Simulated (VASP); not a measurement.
Set up this calculation in VASP 6.6.1, as the native input.

* Task: single point
* Functional: r2SCAN
* Potentials or basis: VASP PAW PBE potentials, release 64 (Al, P)
* Cutoff: 550 eV
* k mesh: 3 × 3 × 3
* Occupations: gaussian, width 0.01 eV
* Spin: no spin polarisation
* Dipole correction: no
* Further INCAR settings: ALGO = Normal; EDIFF = 1e-06; NBANDS = 11

The system is AlP.

```
Al P
1.0
     0.00000    2.73926    2.73926
     2.73926    0.00000    2.73926
     2.73926    2.73926    0.00000
Al P
1 1
Direct
  0.00000 0.00000 0.00000
  0.25000 0.25000 0.25000
```

The input as run:

POSCAR

```
AlP
1.0
    0.0000000000      2.7392572093      2.7392572093
    2.7392572093      0.0000000000      2.7392572093
    2.7392572093      2.7392572093      0.0000000000
Al P
1 1
Direct
    0.0000000000      0.0000000000      0.0000000000
    0.2500000000      0.2500000000      0.2500000000
```

INCAR.step1

```
PREC = Accurate
ENCUT = 550
ISMEAR = 0
SIGMA = 0.01
LREAL = False
LASPH = True
NELM = 120
NBANDS = 11
GGA = PE
ALGO = Normal
EDIFF = 1E-5
LWAVE = True
LCHARG = False
GGA_COMPAT = False
```

INCAR.step2

```
PREC = Accurate
ENCUT = 550
EDIFF = 1E-6
ISMEAR = 0
SIGMA = 0.01
LREAL = False
LASPH = True
NELM = 120
ALGO = Normal
ISIF = 2
LWAVE = False
LCHARG = False
METAGGA = R2SCAN
LMIXTAU = True
NBANDS = 11
ISTART = 1
GGA_COMPAT = False
```

KPOINTS

```
regular mesh
0
Gamma
  3 3 3
```

Potentials or basis: VASP PAW PBE potentials, release 64 (Al, P).

Command:

```console
$ cat potpaw_PBE.64/Al/POTCAR potpaw_PBE.64/P/POTCAR > POTCAR
$ cp INCAR.step1 INCAR
$ mpirun -np 1 vasp_std > vasp.out
$ cp INCAR.step2 INCAR
$ mpirun -np 1 vasp_std > vasp.out
```

Results of the run:

```json
{"Pressure": "1.0 GPa", "Band gap on the k mesh": "2.53 eV (least direct gap 3.90 eV)"}
```

Caveat: the k points lie up to 0.66 Å⁻¹ apart; the PAW data sets were made with another functional, which shifts forces and pressure a little; an odd mesh through Γ misses points on the zone boundary, where band edges can lie.

It took 16 s on 1 thread of Intel(R) Xeon(R) Platinum 8259CL CPU @ 2.50GHz (Skylake/Cascade Lake) (shared host), peak memory 0.16 GiB.
